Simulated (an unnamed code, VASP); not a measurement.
## Two plane-wave programs on MoS2

File INCAR:

```
SYSTEM = MoS2
PREC     = Accurate       ! precision mode
ENCUT    = 520            ! plane-wave cutoff, eV
EDIFF    = 1E-6           ! SCF threshold, eV
ISMEAR   = 0              ! smearing method
SIGMA    = 0.05           ! smearing width, eV
LREAL    = .FALSE.        ! projectors in reciprocal space
LASPH    = .TRUE.         ! aspherical terms in the spheres
NELM     = 100            ! most SCF steps
ALGO     = Normal         ! electronic algorithm
ISIF     = 2              ! what is computed and relaxed
LWAVE    = .FALSE.        ! write WAVECAR
LCHARG   = .FALSE.        ! write CHGCAR
GGA      = PE             ! functional
IVDW     = 12             ! dispersion correction
NBANDS   = 49             ! bands
```

The input KPOINTS:

```
regular mesh
0
G
  10 10 2
  0 0 0
```

Contents of POSCAR:

```
MoS2
1.0
   -1.5764743774     -2.7305337185      0.0000000000
    1.5764743774     -2.7305337185      0.0000000000
    0.2627457296     -1.3652668593     17.9896049492
Mo S
3 6
Direct
    0.8816471214      0.7632942428      0.7101172715
    0.3260915659      0.3188497984      0.0434506048
    0.6038693436      0.5410720206      0.3767839382
    0.9227234789      0.8454469579      0.4636591264
    0.2005012567      0.0676691801      0.7969924598
    0.6449457011      0.6232247356      0.1303257931
    0.9516960663      0.9033921326      0.2898236021
    0.2294738441      0.1256143549      0.6231569354
    0.5072516219      0.3478365771      0.9564902687
```

Input for the unnamed code:

```yaml
crystal:
  lattice:
    - [-1.5764743774, -2.7305337185, 0.0]
    - [1.5764743774, -2.7305337185, 0.0]
    - [0.2627457296, -1.3652668593, 17.9896049492]
  atoms:
    - { symbol: Mo, position: [0.8816471214, 0.7632942428, 0.7101172715] }
    - { symbol: Mo, position: [0.3260915659, 0.3188497984, 0.0434506048] }
    - { symbol: Mo, position: [0.6038693436, 0.5410720206, 0.3767839382] }
    - { symbol: S, position: [0.9227234789, 0.8454469579, 0.4636591264] }
    - { symbol: S, position: [0.2005012567, 0.0676691801, 0.7969924598] }
    - { symbol: S, position: [0.6449457011, 0.6232247356, 0.1303257931] }
    - { symbol: S, position: [0.9516960663, 0.9033921326, 0.2898236021] }
    - { symbol: S, position: [0.2294738441, 0.1256143549, 0.6231569354] }
    - { symbol: S, position: [0.5072516219, 0.3478365771, 0.9564902687] }
basis:
  ecutwfc: 420
kpoints:
  mp_grid: { grid: [10, 10, 2] }
hamiltonian:
  xc: pbe
  dispersion: d3bj
scf:
  occupations: { method: gaussian, width: 0.05 }
  initial_density: { chi_scale: 0.3 }
  lower_state_search: light
output:
  forces: true
  eigenvalues: true
  stress: true
```

Alike in both runs: task single point; functional PBE; dispersion D3(BJ); k mesh 10 × 10 × 2; occupations gaussian, width 0.05 eV; no spin polarisation.

|  | VASP | unnamed code |
| --- | --- | --- |
| version | VASP 6.6.1 | unnamed code |
| potentials or method | VASP PAW PBE potentials, release 64 (Mo_sv, S) | scalar-relativistic, plane waves, PAW |
| plane-wave cutoff (eV) | 520 | 420 |
| valence electrons in the cell | 78 | 78 |

```tsv
	VASP	unnamed code	unnamed code less VASP
gap on the k mesh at the Fermi level (eV)	0.25	0.25	0.000
pressure (GPa)	21.5	21.6	+0.10
traceless stress, the component that is largest in VASP (GPa)	32.09	32.00	-0.091
rms of the force components (eV/Å)	9.252	9.215	-0.0367
```

Atom by atom the forces differ by 0.039 eV/Å (rms over components).

Cost of the runs:

|  | unnamed code | VASP |
| --- | --- | --- |
| wall time | 17 s | not given |
| run on | 2 threads | 1 core |
| processor | Intel Xeon 6975P-C (Granite Rapids) | Intel Xeon Platinum 8488C (Sapphire Rapids) |
| launch command | `dft run input.yaml --threads 2 --pin off --max-ram 5120MiB --backend cpu --events-out ev --progress --plain --runs-dir out` | `mpirun -np 1 vasp_std > vasp.out` |

Each run was timed once on a shared host, so it is rough. A time includes anything else that the run computed. The unnamed code was a development build. These times show the scale of the cost.
